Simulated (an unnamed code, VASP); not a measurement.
Na3WClO4: VASP beside the unnamed code

```
CELL_PARAMETERS angstrom
7.56789 0.00000 0.00000
0.00000 7.56789 0.00000
0.00000 0.00000 5.39550
ATOMIC_POSITIONS crystal
Na 0.50000 0.00000 0.36062
Na 0.00000 0.50000 0.63938
Na 0.75000 0.25000 0.00000
Na 0.25000 0.25000 0.00000
Na 0.25000 0.75000 0.00000
Na 0.75000 0.75000 0.00000
W 0.00000 0.00000 0.50000
W 0.50000 0.50000 0.50000
Cl 0.50000 0.00000 0.84471
Cl 0.00000 0.50000 0.15529
O 0.81016 0.00000 0.30058
O 0.50000 0.31016 0.30058
O 0.18984 0.00000 0.30058
O 0.50000 0.68984 0.30058
O 0.31016 0.50000 0.69942
O 0.00000 0.18984 0.69942
O 0.68984 0.50000 0.69942
O 0.00000 0.81016 0.69942
```

Change from the starting cell: volume scaled by 1.02, ions relaxed.

Alike in both runs: functional PBE; k mesh 3 × 3 × 4; occupations fermi-dirac, width 0.02 eV; no spin polarisation.

The unnamed code relaxed the structure, and its values are those at the end. VASP's run is a single point on that final structure, the one shown.

```csv
,VASP,unnamed code
version,VASP 6.6.1,unnamed code
potentials or method,"VASP PAW PBE potentials, release 64 (Na_pv, W_sv, Cl, O)","plane-wave PAW, scalar-relativistic"
plane-wave cutoff (eV),520,420
valence electrons in the cell,132,144
```

|  | VASP | unnamed code | unnamed code less VASP |
| --- | --- | --- | --- |
| gap on the k mesh at the Fermi level (eV) | 4.63 | 4.63 | +0.004 |
| pressure (GPa) | 1.3 | 0.4 | -0.93 |
| rms of the force components (eV/Å) | 0.154 | 0.002 | -0.1516 |

One of these differences is far larger than is usual between the two programs; its cause wasn't traced. The functional is the same, so the differences come from potentials, cutoffs and numerics. VASP's potentials hold 132 valence electrons a cell and the unnamed code's 144, so a difference there can come from the potentials and not from the codes. The unnamed code's warnings: stress scf threshold loose.

Spin-orbit coupling is off throughout.

How long it took:

- unnamed code: 24 s of wall time on 2 threads of an Arm Neoverse V2, started by `dft run input.yaml --threads 2 --pin off --max-ram 5120MiB --backend cpu --events-out ev --progress --plain --runs-dir out`.

Each run was timed once on a host shared with other jobs, which can slow it. The unnamed code's time covers its whole relaxation, of 3 steps. The unnamed code was a development build. These times show the scale of the cost.
